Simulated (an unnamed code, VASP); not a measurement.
**TiO2 in VASP and in the unnamed code**

Contents of POSCAR:

```
TiO2
1.0
    2.6711600402     -2.6712510909     -0.0204709453
    2.6711600402      2.6712510909     -0.0204709453
   -2.6353413730      0.0000000000      4.8842280890
Ti O
2 4
Direct
    0.1249747467      0.8750252533      0.2500000000
    0.8750252533      0.1249747467      0.7500000000
    0.3322819419      0.0822483592      0.6645446501
    0.6677180581      0.9177516408      0.3354553499
    0.9177516408      0.6677180581      0.8354553499
    0.0822483592      0.3322819419      0.1645446501
```

Contents of INCAR.step1:

```
ALGO = Normal ; EDIFF = 1E-4
ENCUT = 520 ; GGA = PE
ISMEAR = 0 ; LASPH = T
LCHARG = F ; LREAL = F
LWAVE = T ; NBANDS = 33
NELM = 100 ; PREC = Accurate
SIGMA = 0.05
```

Contents of INCAR.step2:

```
ALGO = Normal ; EDIFF = 1E-7
ENCUT = 520 ; ISIF = 2
ISMEAR = 0 ; ISTART = 1
LASPH = T ; LCHARG = T
LELF = T ; LMIXTAU = T
LREAL = F ; LVHAR = T
LWAVE = F ; METAGGA = R2SCAN
NBANDS = 33 ; NELM = 100
PREC = Accurate ; SIGMA = 0.05
```

KPOINTS

```
k-points
0
Gamma
  6 6 6
```

Input for the unnamed code:

```yaml
crystal:
  lattice:
    - [2.6711600402, -2.6712510909, -0.0204709453]
    - [2.6711600402, 2.6712510909, -0.0204709453]
    - [-2.635341373, 0.0, 4.884228089]
  atoms:
    - { symbol: Ti, position: [0.1249747467, 0.8750252533, 0.25] }
    - { symbol: Ti, position: [0.8750252533, 0.1249747467, 0.75] }
    - { symbol: O, position: [0.3322819419, 0.0822483592, 0.6645446501] }
    - { symbol: O, position: [0.6677180581, 0.9177516408, 0.3354553499] }
    - { symbol: O, position: [0.9177516408, 0.6677180581, 0.8354553499] }
    - { symbol: O, position: [0.0822483592, 0.3322819419, 0.1645446501] }
basis:
  ecutwfc: 500
kpoints:
  mp_grid: { grid: [6, 6, 6] }
hamiltonian:
  xc: r2scan
scf:
  occupations: { method: gaussian, width: 0.05 }
output:
  forces: true
  stress: true
  eigenvalues: true
```

Change from the starting cell: strain +0.0150 x Voigt [0, 0, 1, 0, 0, 0], atoms carried along.

Alike in both runs: task single point; functional r2SCAN; k mesh 6 × 6 × 6; occupations gaussian, width 0.05 eV; no spin polarisation.

```csv
,VASP,unnamed code
version,VASP 6.6.1,unnamed code
potentials or method,"VASP PAW PBE potentials, release 64 (Ti_sv, O)","scalar-relativistic, plane waves, PAW"
plane-wave cutoff (eV),520,500
valence electrons in the cell,48,48
```

The unnamed code gave:

| Item | Value |
| --- | --- |
| gap on the k mesh at the Fermi level (eV) | 2.55 |
| least direct gap on the mesh (eV) | 2.86 |
| pressure (GPa) | -3.3 |
| traceless stress, the component that is largest in VASP (GPa) | -2.32 |
| rms of the force components (eV/Å) | 0.119 |

Problem. Which values does VASP return?

Solution. gap on the k mesh at the Fermi level (eV): 2.58; least direct gap on the mesh (eV): 2.89; pressure (GPa): -2.1; traceless stress, the component that is largest in VASP (GPa): -2.55; rms of the force components (eV/Å): 0.109.

VASP's potentials were made for PBE, not for r2SCAN. Atom by atom the forces differ by 0.010 eV/Å (rms over components).

Cost of the runs:

|  | VASP | unnamed code |
| --- | --- | --- |
| wall time | not given | 37 s |
| run on | 1 core | 1 thread |
| processor | Intel Xeon 8259CL | Intel Xeon at 2.5 GHz (Skylake/Cascade Lake) |
| launch command | `mpirun -np 1 vasp_std > vasp.out` | `dft run input.yaml --threads 1 --pin off --max-ram 2560MiB --backend cpu --events-out ev --progress --plain --runs-dir out` |

Each run was timed once on a shared host, so it is rough. A run may also have computed things that aren't shown. The unnamed code was a development build. These times show the scale of the cost.
